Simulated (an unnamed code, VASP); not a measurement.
# One calculation of ZrO2, two programs

```
CELL_PARAMETERS angstrom
0.00000 6.26564 0.00000
-5.42621 -3.13282 0.00000
0.00000 0.00000 25.99059
ATOMIC_POSITIONS crystal
O 0.66680 0.33329 0.23662
O 0.33316 0.66653 0.23662
O 0.00004 0.00017 0.23662
O 0.33333 0.00000 0.29543
O 0.00000 0.33333 0.29549
O 0.66667 0.66667 0.29541
O 0.66659 0.99990 0.35035
O 0.33343 0.33336 0.35035
O 0.99997 0.66674 0.35035
O 0.33323 0.66659 0.40769
O 0.00003 0.00010 0.40769
O 0.66674 0.33331 0.40769
O 0.66667 0.66667 0.46256
O 0.33333 0.00000 0.46258
O 0.00000 0.33333 0.46263
O 0.33346 0.33337 0.52142
O 0.99997 0.66676 0.52142
O 0.66657 0.99987 0.52142
Zr 0.33323 0.33331 0.26712
Zr 0.00003 0.66659 0.26712
Zr 0.66674 0.00010 0.26712
Zr 0.33333 0.00000 0.37901
Zr 0.00000 0.33333 0.37906
Zr 0.66667 0.66667 0.37899
Zr 0.33341 0.66672 0.49091
Zr 0.99998 0.99993 0.49091
Zr 0.66661 0.33335 0.49091
```

Alike in both runs: functional PBE; k mesh 6 × 6 × 1; occupations gaussian, width 0.05 eV; no spin polarisation.

The unnamed code relaxed the structure, and its values are those at the end. VASP's run is a single point on that final structure, the one shown.

|  | VASP | unnamed code |
| --- | --- | --- |
| version | VASP 6.6.1 | unnamed code |
| potentials or method | VASP PAW PBE potentials, release 64 (O, Zr_sv), cutoff 520 eV | scalar-relativistic, plane waves, PAW |
| valence electrons in the cell | 216 | 216 |

|  | VASP | unnamed code | unnamed code less VASP |
| --- | --- | --- | --- |
| gap on the k mesh at the Fermi level (eV) | 3.59 | 3.60 | +0.012 |
| least direct gap on the mesh (eV) | 3.81 | 3.82 | +0.011 |
| rms of the force components (eV/Å) | 0.011 | 0.002 | -0.0091 |

With one functional, cell and mesh, what is left measures potentials, basis and numerics.

Cost of the runs:

|  | unnamed code | VASP |
| --- | --- | --- |
| wall time | 14 s | not given |
| run on | 4 threads | 1 core |
| processor | AMD EPYC 7R13 (Zen 3) | Intel Xeon 8259CL |
| GPUs | 1 NVIDIA H100 GPU | none |
| launch command | not recorded | `mpirun -np 1 vasp_std > vasp.out` |

Each run was timed once on a shared host, so it is rough. The unnamed code's time covers its whole relaxation, of 12 steps. The unnamed code was a development build.
